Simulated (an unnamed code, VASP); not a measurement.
One calculation of Te2Mo, two programs

```xyz
3
Lattice="3.8451 0.0000 0.0000 -1.9225 3.3299 0.0000 0.0000 0.0000 18.9260" Properties=species:S:1:pos:R:3 pbc="T T T"
Te    0.0000    2.2199   16.9928
Te    0.0000    2.2199    1.9332
Mo    0.0000    0.0000    0.0000
```

Change from the starting cell: strain +0.080 along x and y, +0.080 along z, atoms carried along.

Alike in both runs: task single point; functional r2SCAN; k mesh 12 × 12 × 2; occupations gaussian, width 0.05 eV; no spin polarisation.

|  | VASP | unnamed code |
| --- | --- | --- |
| version | VASP 6.6.1 | unnamed code |
| potentials or method | VASP PAW PBE potentials, release 64 (Te, Mo_sv) | scalar-relativistic, plane waves, PAW |
| plane-wave cutoff (eV) | 520 | 500 |
| valence electrons in the cell | 26 | 46 |

|  | VASP | unnamed code | unnamed code less VASP |
| --- | --- | --- | --- |
| gap on the k mesh at the Fermi level (eV) | 0.79 | 0.78 | -0.002 |
| least direct gap on the mesh (eV) | 0.79 | 0.78 | -0.002 |
| rms of the force components (eV/Å) | 1.095 | 1.100 | +0.0052 |

VASP's potentials were made for PBE, not for r2SCAN. Atom by atom the forces differ by 0.005 eV/Å (rms over components). VASP's potentials hold 26 valence electrons a cell and the unnamed code's 46, so a difference there can come from the potentials and not from the codes.

Neither program's run includes spin-orbit coupling.

Cost of the runs:

- unnamed code: 52 s of wall time on 1 thread of an Intel Xeon at 2.7 GHz, started by `dft run input.yaml --threads 1 --pin off --max-ram 2560MiB --backend cpu --events-out ev --progress --plain --runs-dir out`.

Each run was timed once on a host shared with other jobs, which can slow it. A time includes anything else that the run computed. The unnamed code was a development build. These times show the scale of the cost.
